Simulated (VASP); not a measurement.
# Sm3Ta (Fm-3m) in VASP: relaxation of cell and atoms with PBE

Aim: the relaxation of cell and atoms of Sm3Ta with PBE.

Program: VASP 6.6.1. These are calculated values, not measurements. Logs are shortened: lines on timing, memory, paths and dates and some standing lists are left out, and cuts for length are marked.

## (1) The cell of the first run

It takes space group Fm-3m (No. 225, cubic). The conventional cell has a = 7.607 Å, b = 7.607 Å, c = 7.607 Å, α = 90.00°, β = 90.00°, γ = 90.00°. Sm (site symmetry -43m) has 10 Sm at 3.29 to 3.80 Å and 4 Ta at 3.29 Å within 4.3 Å. Within 4.3 Å of Sm (site symmetry m-3m) lie 8 Sm at 3.29 Å and 6 Ta at 3.80 Å. Ta (site symmetry m-3m) has 14 Sm at 3.29 to 3.80 Å within 4.3 Å.

The cell was generated, and may not be a known phase.

## (2) Relaxation of cell and atoms, PBE

INCAR

```
SYSTEM = Sm3Ta
ALGO = Normal
EDIFF = 1E-7
EDIFFG = -0.01
ENCUT = 500
GGA = PE
GGA_COMPAT = .False.
IBRION = 2
ISIF = 3
ISMEAR = 0
LASPH = .True.
LCHARG = .False.
LMAXMIX = 6
LREAL = .False.
LWAVE = .False.
NELM = 200
NELMIN = 4
NSW = 100
PREC = Accurate
SIGMA = 0.1
```

KPOINTS

```
k-points
0
Gamma
  8 8 8
  0 0 0
```

POSCAR

```
Sm3Ta
1.0
    0.0000000000      3.8033655550      3.8033655550
    3.8033655550      0.0000000000      3.8033655550
    3.8033655550      3.8033655550      0.0000000000
Sm Ta
3 1
Direct
    0.2500000000      0.2500000000      0.2500000000
    0.7500000000      0.7500000000      0.7500000000
    0.5000000000      0.5000000000      0.5000000000
    0.0000000000      0.0000000000      0.0000000000
```

Potentials or basis: VASP PAW PBE potentials, release 64 (Sm_3, Ta_pv), 4f in core.

Launch:

```sh
cat potpaw_PBE.64/Sm_3/POTCAR potpaw_PBE.64/Ta_pv/POTCAR > POTCAR
mpirun -np 1 vasp_std > vasp.out
```

OUTCAR:

```text
SYSTEM = Sm3Ta
   EDIFF = 1E-7
   EDIFFG = -0.01
   ENCUT = 500
   GGA = PE
   IBRION = 2
   ISIF = 3
   ISMEAR = 0
   LASPH = .True.
   LREAL = .False.
   NELM = 200
   NELMIN = 4
   NSW = 100
   PREC = Accurate

 ion  position               nearest neighbor table
   1  0.250  0.250  0.250-   3 3.29   4 3.29   4 3.29   4 3.29   4 3.29   3 3.29   3 3.29   3 3.29
                             2 3.80   2 3.80   2 3.80   2 3.80   2 3.80   2 3.80
   2  0.750  0.750  0.750-   3 3.29   4 3.29   3 3.29   3 3.29   3 3.29   4 3.29   4 3.29   4 3.29
                             1 3.80   1 3.80   1 3.80   1 3.80   1 3.80   1 3.80
   3  0.500  0.500  0.500-   1 3.29   2 3.29   1 3.29   1 3.29   1 3.29   2 3.29   2 3.29   2 3.29

   4  0.000  0.000  0.000-   1 3.29   2 3.29   2 3.29   2 3.29   2 3.29   1 3.29   1 3.29   1 3.29

  LATTYP: Found a face centered cubic cell.
 ALAT       =     7.6067311100

  Lattice vectors:

 A1 = (   0.0000000000,   3.8033655550,   3.8033655550)
 A2 = (   3.8033655550,   0.0000000000,   3.8033655550)
 A3 = (   3.8033655550,   3.8033655550,   0.0000000000)

Analysis of symmetry for initial positions (statically):
=====================================================================
 Subroutine PRICEL returns:
 Original cell was already a primitive cell.

 Routine SETGRP: Setting up the symmetry group for a
 face centered cubic supercell.

 Subroutine GETGRP returns: Found 48 space group operations
 (whereof 48 operations were pure point group operations)
 out of a pool of 48 trial point group operations.

The static configuration has the point symmetry O_h .

Analysis of symmetry for dynamics (positions and initial velocities):
=====================================================================
 Subroutine PRICEL returns:
 Original cell was already a primitive cell.

 Routine SETGRP: Setting up the symmetry group for a
 face centered cubic supercell.

 Subroutine GETGRP returns: Found 48 space group operations
 (whereof 48 operations were pure point group operations)
 out of a pool of 48 trial point group operations.

The dynamic configuration has the point symmetry O_h .

 Subroutine INISYM returns: Found 48 space group operations
 (whereof 48 operations are pure point group operations),
 and found     1 'primitive' translations

----------------------------------------------------------------------------------------

                                     Primitive cell

  volume of cell :     110.0359

  direct lattice vectors                    reciprocal lattice vectors
     0.000000000  3.803365555  3.803365555    -0.131462515  0.131462515  0.131462515
     3.803365555  0.000000000  3.803365555     0.131462515 -0.131462515  0.131462515
     3.803365555  3.803365555  0.000000000     0.131462515  0.131462515 -0.131462515

  length of vectors
     5.378771151  5.378771151  5.378771151     0.227699755  0.227699755  0.227699755

  position of ions in fractional coordinates (direct lattice)
     0.250000000  0.250000000  0.250000000
     0.750000000  0.750000000  0.750000000
     0.500000000  0.500000000  0.500000000
     0.000000000  0.000000000  0.000000000

  ion indices of the primitive-cell ions
   primitive index   ion index
                 1           1
                 2           2
                 3           3
                 4           4

----------------------------------------------------------------------------------------

 KPOINTS: k-points

Automatic generation of k-mesh.
 Grid dimensions read from file:
 generate k-points for:    8    8    8

 Generating k-lattice:

  Cartesian coordinates                     Fractional coordinates (reciprocal lattice)
    -0.016432814  0.016432814  0.016432814     0.125000000  0.000000000  0.000000000
     0.016432814 -0.016432814  0.016432814     0.000000000  0.125000000  0.000000000
     0.016432814  0.016432814 -0.016432814     0.000000000  0.000000000  0.125000000

  Length of vectors
     0.028462469  0.028462469  0.028462469

  Shift w.r.t. Gamma in fractional coordinates (k-lattice)
     0.000000000  0.000000000  0.000000000

 Subroutine IBZKPT returns following result:
 ===========================================

 Found     29 irreducible k-points:

 Following reciprocal coordinates:
            Coordinates               Weight
  0.000000  0.000000  0.000000      1.000000
  0.125000  0.000000  0.000000      8.000000
  0.250000  0.000000  0.000000      8.000000
  0.375000  0.000000  0.000000      8.000000
  0.500000  0.000000  0.000000      4.000000
  0.125000  0.125000  0.000000      6.000000
[... 16 lines left out ...]
  0.500000  0.250000  0.125000     48.000000
 -0.375000  0.250000  0.125000     24.000000
 [... further k-points ...]
   k-points           NKPTS =     29   k-points in BZ     NKDIM =     29   number of bands    NBANDS=     26
   number of dos      NEDOS =    301   number of ions     NIONS =      4
   total plane-waves  NPLWV =  64000
   dimension x,y,z NGX =    40 NGY =   40 NGZ =   40
   dimension x,y,z NGXF=    80 NGYF=   80 NGZF=   80
   ions per type =               3   1
   NGX,Y,Z   is equivalent  to a cutoff of  12.36, 12.36, 12.36 a.u.
   NGXF,Y,Z  is equivalent  to a cutoff of  24.73, 24.73, 24.73 a.u.
 SYSTEM =  Sm3Ta
   PREC   = accura    normal or accurate (medium, high low for compatibility)
   ISTART =      0    job   : 0-new  1-cont  2-samecut
   ICHARG =      2    charge: 1-file 2-atom 10-const
   ISPIN  =      1    spin polarized calculation?
   LNONCOLLINEAR =      F non collinear calculations
   LSORBIT =      F    spin-orbit coupling
   LASPH  =      T    aspherical Exc in radial PAW
   ENCUT  =  500.0 eV  36.75 Ry    6.06 a.u.   9.81  9.81  9.81*2*pi/ulx,y,z
   NELM   =    200;   NELMIN=  4; NELMDL= -5     # of ELM steps
   EDIFF  = 0.1E-06   stopping-criterion for ELM
   LREAL  =      F    real-space projection
   EDIFFG = -.1E-01   stopping-criterion for IOM
   NSW    =    100    number of steps for IOM
   IBRION =      2    ionic relax: 0-MD 1-quasi-New 2-CG
   NFREE  =      1    steps in history (QN), initial steepest desc. (CG)
   ISIF   =      3    stress and relaxation
   ISYM   =      2    0-nonsym 1-usesym 2-fastsym
   POTIM  = 0.5000    time-step for ionic-motion
   TEBEG  =    0.0;   TEEND  =   0.0 temperature during run
   PSTRESS=    0.0 pullay stress
   NELECT =      44.0000    total number of electrons
   NUPDOWN=      -1.0000    fix difference up-down
   EMIN   =  10.00;   EMAX   =-10.00  energy-range for DOS
   EFERMI =   0.00;   METHOD = LEGACY
   ISMEAR =     0;   SIGMA  =   0.10  broadening in eV -4-tet -1-fermi 0-gaus
   EFERMI_NEDOS =   21; number of points for ismear=-14 and -15
   IALGO  =     38    algorithm
   IMIX   =      4    mixing-type and parameters
     AMIX     =   0.40;   BMIX     =  1.00
     AMIX_MAG =   1.60;   BMIX_MAG =  1.00
  volume/ion in A,a.u.               =      27.51       185.64
  Fermi-wavevector in a.u.,A,eV,Ry     =   1.206094  2.279186 19.791873  1.454662
  Thomas-Fermi vector in A             =   2.341771
   LORBIT       =      0    0 simple, 1 ext, 2 COOP (PROOUT), +10 PAW based schemes
   GGA     = PE    functional components
   LHFCALC =     F    Hartree Fock is set to
   AEXX    =    0.0000 exact exchange contribution
   IVDW    =     0    specifies the selected vdW correction
   LEPSILON=     F    determine dielectric tensor
   LRPA    =     F    only Hartree local field effects (RPA)
 conjugate gradient relaxation of ions
 non-spin polarized calculation
 Gauss-broadening in eV      SIGMA  =   0.10
  energy-cutoff  :      500.00
  volume of cell :      110.04
 maximum number of plane-waves:      2826
   NGX = 19   NGY = 19   NGZ = 19

--------------------------------------- Ionic step        1  -------------------------------------------

 number of electron      44.0000002 magnetization

 Free energy of the ion-electron system (eV)
  ---------------------------------------------------
  ext. energy  EPLUGINS =         0.00000000
  ---------------------------------------------------
  free energy    TOTEN  =       -23.86245173 eV

  energy without entropy =      -23.83499559  energy(sigma->0) =      -23.84872366

------------------------ aborting loop because EDIFF is reached ----------------------------------------

  FORCE on cell =-STRESS in cart. coord.  units (eV):
  Direction    XX          YY          ZZ          XY          YZ          ZX
  --------------------------------------------------------------------------------------
  -------------------------------------------------------------------------------------
  Total        0.1228736      0.1228736      0.1228736     -0.0000000     -0.0000000      0.0000000
  in kB        1.7891018      1.7891018      1.7891018     -0.0000000     -0.0000000      0.0000000
  external PRESSURE =       1.7891018 kB  Pullay stress =       0.0000000 kB

 VOLUME and BASIS-vectors are now :
 -----------------------------------------------------------------------------
  energy-cutoff  :      500.00
  volume of cell :      110.04
      direct lattice vectors                 reciprocal lattice vectors
     0.000000000  3.803365555  3.803365555    -0.131462515  0.131462515  0.131462515
     3.803365555  0.000000000  3.803365555     0.131462515 -0.131462515  0.131462515
     3.803365555  3.803365555  0.000000000     0.131462515  0.131462515 -0.131462515
[... 39 lines left out ...]
 POSITION                                       TOTAL-FORCE (eV/Angst)
 -----------------------------------------------------------------------------------
      1.90450      1.90450      1.90450        -0.000000     -0.000000     -0.000000
      5.71350      5.71350      5.71350         0.000000      0.000000      0.000000
      3.80900      3.80900      3.80900        -0.000000      0.000000     -0.000000
      3.80900      7.61800      3.80900        -0.000000      0.000000     -0.000000
 -----------------------------------------------------------------------------------
    total drift:                               -0.000000     -0.000000      0.000000

  FREE ENERGIE OF THE ION-ELECTRON SYSTEM (eV)
  ---------------------------------------------------
  free  energy   TOTEN  =       -23.8626279512 eV

  energy  without entropy=      -23.8348240102  energy(sigma->0) =      -23.84872598

--------------------------------------- Ionic step        3  -------------------------------------------

 number of electron      44.0000003 magnetization

 Free energy of the ion-electron system (eV)
  ---------------------------------------------------
  ext. energy  EPLUGINS =         0.00000000
  ---------------------------------------------------
  free energy    TOTEN  =       -23.86265312 eV

  energy without entropy =      -23.83493949  energy(sigma->0) =      -23.84879630

 E-fermi :   3.7295     XC(G=0): -10.6002

 val. band max:        3.7181562901   @ k =  -0.3750   0.3750   0.1250
 cond. band min:       3.7410508652   @ k =   0.5000   0.0000   0.0000
 fundamental gap:      0.0228945751
 Fermi energy:         3.7294608878

 k-point     1 :       0.0000    0.0000    0.0000
  band No.  band energies     occupation
      1     -37.2014      2.00000
      2     -36.6482      2.00000
      3     -36.6306      2.00000
      4     -30.5089      2.00000
      5     -30.5089      2.00000
      6     -30.5089      2.00000
[... 18 lines left out ...]
     25       5.2249      0.00000
     26       5.2249      0.00000
[... 644 lines left out ...]
      4     -30.5094      2.00000
      5     -30.5085      2.00000
      6     -30.5073      2.00000
[... 18 lines left out ...]
     25       4.0702      0.00000
     26       4.4523      0.00000

 [... further k-points ...]
[... 5 lines left out ...]
  --------------------------------------------------------------------------------------
  -------------------------------------------------------------------------------------
  Total        0.0002536      0.0002536      0.0002536      0.0000000     -0.0000000      0.0000000
  in kB        0.0036804      0.0036804      0.0036804      0.0000000     -0.0000000      0.0000000
  external PRESSURE =       0.0036804 kB  Pullay stress =       0.0000000 kB

 VOLUME and BASIS-vectors are now :
 -----------------------------------------------------------------------------
  energy-cutoff  :      500.00
  volume of cell :      110.40
      direct lattice vectors                 reciprocal lattice vectors
    -0.000000000  3.807535240  3.807535240    -0.131318548  0.131318548  0.131318548
     3.807535240 -0.000000000  3.807535240     0.131318548 -0.131318548  0.131318548
     3.807535240  3.807535240  0.000000000     0.131318548  0.131318548 -0.131318548

 POSITION                                       TOTAL-FORCE (eV/Angst)
 -----------------------------------------------------------------------------------
      1.90377      1.90377      1.90377         0.000000      0.000000      0.000000
      5.71130      5.71130      5.71130        -0.000000     -0.000000     -0.000000
      3.80754      3.80754      3.80754         0.000000     -0.000000      0.000000
      0.00000     -0.00000      0.00000         0.000000     -0.000000      0.000000
 -----------------------------------------------------------------------------------
    total drift:                               -0.000000      0.000000      0.000000

  FREE ENERGIE OF THE ION-ELECTRON SYSTEM (eV)
  ---------------------------------------------------
  free  energy   TOTEN  =       -23.8626531231 eV

  energy  without entropy=      -23.8349394861  energy(sigma->0) =      -23.84879630

 reached required accuracy - stopping structural energy minimisation
```

Run time: 86 s. Hardware: 1 thread of Intel Xeon 6975P-C (Granite Rapids), shared host; peak memory 0.28 GiB.

Results:

```
Free energy                           : -23.8627 eV
Relaxed volume                        : 27.60 Å³/atom
Relaxed cell                          : a = 5.385 Å, b = 5.385 Å, c = 5.385 Å, α = 60.00°, β = 60.00°, γ = 60.00°
Space group after relaxing (to 0.1 Å) : Fm-3m (No. 225)
Energy gained by relaxing             : 0.1 meV/atom
Ionic steps                           : 3
Pressure after relaxing               : 0.0 GPa
Band gap on the k mesh                : zero (bands 22 and 23 overlap by 0.33 eV)
```

The path:
| step | energy change (eV) | largest force (eV/Å) | pressure (GPa) | volume (Å³) |
| --- | --- | --- | --- | --- |
| 1 | 0.0000 | 0.0000 | 0.18 | 110.04 |
| 2 | -0.0002 | 0.0000 | -0.06 | 110.53 |
| 3 | -0.0002 | 0.0000 | 0.00 | 110.40 |

Final structure:
```
Sm Ta
1.0
     0.00000    3.80754    3.80754
     3.80754    0.00000    3.80754
     3.80754    3.80754    0.00000
Sm Ta
3 1
Direct
  0.25000 0.25000 0.25000
  0.75000 0.75000 0.75000
  0.50000 0.50000 0.50000
  0.00000 0.00000 0.00000
```

Levels at points of the mesh, in eV from the Fermi level:
```tsv
k point	band 20	band 21	band 22	band 23	band 24	band 25
(0.00, 0.00, 0.00)	-0.21	-0.21	0.01	0.01	0.01	1.50
(0.50, 0.00, 0.00)	-0.55	-0.46	-0.46	-0.15	-0.15	0.01
(0.50, 0.50, 0.00)	-0.44	-0.44	-0.40	0.28	1.56	1.56
```

Caveat: spin-orbit coupling is left out, which moves the levels of the heavy elements; the 4f electrons are frozen in the core, so they carry no moment and show no levels. Spin polarisation is off, so any magnetic state and its effect on volume and gap are missing.

The gap in the log of VASP goes by the Fermi energy; the results here count the filled bands.